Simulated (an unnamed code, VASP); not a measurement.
**MoS2 in VASP and in the unnamed code**

File INCAR:

```
SYSTEM = MoS2
ALGO = Normal
EDIFF = 1E-6
ENCUT = 500
GGA = PE
GGA_COMPAT = .False.
ISIF = 2
ISMEAR = 0
ISPIN = 2
LASPH = .True.
LCHARG = .True.
LELF = .True.
LMAXMIX = 4
LORBIT = 11
LREAL = .False.
LVHAR = .True.
LWAVE = .False.
MAGMOM = 2 0 0
NBANDS = 24
NELM = 200
PREC = Accurate
SIGMA = 0.05
```

Contents of KPOINTS:

```
k-points
0
Gamma
  10 10 10
  0 0 0
```

The input POSCAR:

```
MoS2
1.0
    1.5852929721      0.9152693242      6.1165977473
   -1.5852929721      0.9152693242      6.1165977473
    0.0000000000     -1.8305386484      6.1165977473
Mo S
1 2
Direct
    0.0000000000      0.0000000000      0.0000000000
    0.7532621580      0.7532621580      0.7532621580
    0.2467378420      0.2467378420      0.2467378420
```

Input for the unnamed code:

```yaml
crystal:
  lattice:
    - [1.585292972146, 0.9152693241962, 6.116597747284]
    - [-1.585292972146, 0.9152693241962, 6.116597747284]
    - [6.248057969987e-35, -1.830538648442, 6.116597747277]
  atoms:
    - { symbol: Mo, position: [2.521630196635e-19, 2.521630196635e-19, 2.521630196589e-19], spin: 2.0 }
    - { symbol: S, position: [0.7532621580392, 0.7532621580392, 0.7532621580392] }
    - { symbol: S, position: [0.2467378419608, 0.2467378419608, 0.2467378419608] }
basis:
  ecutwfc: 420
  ecutrho_ratio: 4
kpoints:
  mp_grid: { grid: [10, 10, 10] }
hamiltonian:
  xc: pbe
scf:
  occupations: { method: gaussian, width: 0.05 }
output:
  forces: true
  stress: true
magnetization:
  spin_polarized: true
```

Alike in both runs: task single point; functional PBE; k mesh 10 × 10 × 10; occupations gaussian, width 0.05 eV; collinear spin.

|  | VASP | unnamed code |
| --- | --- | --- |
| version | VASP 6.6.1 | unnamed code |
| potentials or method | VASP PAW PBE potentials, release 64 (Mo_sv, S) | scalar-relativistic, plane waves, PAW |
| plane-wave cutoff (eV) | 500 | 420 |
| valence electrons in the cell | 26 | 26 |

The unnamed code gave:

* pressure (GPa): 1.9
* traceless stress, the component that is largest in VASP (GPa): 0.29
* rms of the force components (eV/Å): 0.009
* net moment per atom (μB): 0.00

Task: Which values does VASP return?

Result: Pressure (GPa): 1.8; traceless stress, the component that is largest in VASP (GPa): 0.28; rms of the force components (eV/Å): 0.013; net moment per atom (μB): 0.00.

Atom by atom the forces differ by 0.004 eV/Å (rms over components). The unnamed code's warnings: seeded moment not kept.

How long it took:

|  | VASP | unnamed code |
| --- | --- | --- |
| wall time | not given | 3.5 s |
| run on | 1 core | 4 threads |
| processor | AMD EPYC 9755 | Arm Neoverse V2 |
| launch command | `mpirun -np 1 vasp_std > vasp.out` | `dft run input.yaml --threads 4 --pin off --max-ram 8192MiB --backend cpu --events-out ev --progress --plain --runs-dir out` |

Each time is that of a single run on a shared host, so it is rough. A run may also have computed things that aren't shown. The unnamed code was a development build. These times show the scale of the cost.
